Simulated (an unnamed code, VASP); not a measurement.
**I in VASP and in the unnamed code**

Contents of INCAR:

```
PREC = Accurate
ENCUT = 600
EDIFF = 1E-7
ISMEAR = -1
SIGMA = 0.05
LREAL = F
LASPH = T
NELM = 60
ALGO = Normal
ISIF = 3
LWAVE = F
LCHARG = F
GGA = RE
IBRION = 2
NSW = 80
EDIFFG = -0.005
```

File KPOINTS:

```
Automatic mesh
0
Gamma
  7 7 11
```

File POSCAR:

```
I
1.0
    2.5383465792     -3.7066249365      0.0000000000
    2.5383465792      3.7066249365      0.0000000000
   -1.6208748370      0.0000000000      2.3810977968
I
1
Direct
    0.5000000000      0.5000000000      0.5000000000
```

input.yaml

```yaml
crystal:
  lattice:
    - [2.5383465792, -3.7066249365, 0.0]
    - [2.5383465792, 3.7066249365, 0.0]
    - [-1.620874837, 0.0, 2.3810977968]
  atoms:
    - { symbol: I, position: [0.5, 0.5, 0.5] }
kpoints:
  mp_grid: { grid: [7, 7, 11] }
scf:
  occupations: { method: fermi_dirac, width: 0.05 }
hamiltonian:
  xc: revpbe
  pseudopotentials: { kind: all_electron, lapw: { basis_error: 0.001 } }
output:
  forces: true
  stress: true
relax:
  f_tol: 0.005
  max_steps: 60
  cell: {}
```

Alike in both runs: task relaxation of cell and atoms; functional revPBE; k mesh 7 × 7 × 11; occupations fermi-dirac, width 0.05 eV; no spin polarisation.

|  | VASP | unnamed code |
| --- | --- | --- |
| version | VASP 6.6.1 | unnamed code |
| potentials or method | VASP PAW PBE potentials, release 64 (I), cutoff 600 eV | all-electron LAPW, scalar-relativistic |

```tsv
	VASP	unnamed code	unnamed code less VASP
gap on the k mesh at the Fermi level, each at its own relaxed structure (eV)	none	none	-
relaxed volume (Å³/atom)	95.00	99.36	+4.362
relaxed length of the cell vector where the two differ most in proportion (Å)	6.483	6.594	+0.1110
```

VASP's potentials were made for PBE, not for revPBE. A gap of «none» marks a metal or a gap that the smearing closes. The unnamed code ran all-electron here, and VASP with PAW potentials.

Neither program's run includes spin-orbit coupling. Noted on VASP's run: the volume moved by over 15 %. Noted on the unnamed code's run: the volume moved by over 15 %.

How long it took:

|  | VASP | unnamed code |
| --- | --- | --- |
| wall time | not given | 269 s |
| run on | 1 core | 1 thread |
| processor | Intel Xeon Platinum 8559C (Emerald Rapids) | Arm Neoverse V2 |
| launch command | `mpirun -np 1 vasp_std > vasp.out` | `dft run input.yaml --threads 1 --pin off --max-ram 3072MiB --backend cpu --events-out ev --progress --plain --runs-dir out` |

Each time is that of a single run on a host shared with other jobs, which can slow it. The unnamed code's time covers its whole relaxation, of 14 steps. The unnamed code was a development build. These times show the scale of the cost.
